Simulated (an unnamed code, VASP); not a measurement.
Two plane-wave programs on Si2Ni

```
Si Ni
1.0
     2.72341   -2.72341    0.00000
     2.72341    0.00000   -2.72341
     6.31285    6.31285    6.31285
Si Ni
6 3
Direct
  0.66667 0.66667 0.35952
  0.00000 0.00000 0.07192
  0.33333 0.33333 0.64713
  0.66667 0.66667 0.79093
  0.00000 0.00000 0.50332
  0.33333 0.33333 0.21572
  0.00000 0.00000 0.71903
  0.33333 0.33333 0.43142
  0.66667 0.66667 0.14382
```

Alike in both runs: task single point; functional PBE; k mesh 14 × 14 × 5; occupations gaussian, width 0.15 eV; no spin polarisation.

```csv
,VASP,unnamed code
version,VASP 6.6.1,unnamed code
potentials or method,"VASP PAW PBE potentials, release 64 (Si, Ni)","scalar-relativistic, plane waves, PAW"
plane-wave cutoff (eV),520,420
valence electrons in the cell,54,78
```

VASP gave:

```
gap on the k mesh at the Fermi level (eV)                     : none
pressure (GPa)                                                : -4.0
traceless stress, the component that is largest in VASP (GPa) : 0.47
rms of the force components (eV/Å)                            : 0.184
```

**Question.** What did the unnamed code give for the same quantities?

**Answer.** gap on the k mesh at the Fermi level (eV): none; pressure (GPa): -4.1; traceless stress, the component that is largest in VASP (GPa): 0.48; rms of the force components (eV/Å): 0.187.

Atom by atom the forces differ by 0.004 eV/Å (rms over components). A gap of «none» marks a metal or a gap that the smearing closes. VASP's potentials hold 54 valence electrons a cell and the unnamed code's 78, so a difference there can come from the potentials and not from the codes.

How long it took:

|  | VASP | unnamed code |
| --- | --- | --- |
| wall time | not given | 37 s |
| run on | 1 core | 2 threads |
| processor | Intel Xeon 6975P-C (Granite Rapids) | Arm Neoverse V1 |
| launch command | `mpirun -np 1 vasp_std > vasp.out` | `dft run input.yaml --threads 2 --pin off --max-ram 5120MiB --backend cpu --events-out ev --progress --plain --runs-dir out` |

Each time is that of a single run on a host shared with other jobs, which can slow it. A run may also have computed things that aren't shown. The unnamed code was a development build. These times show the scale of the cost.
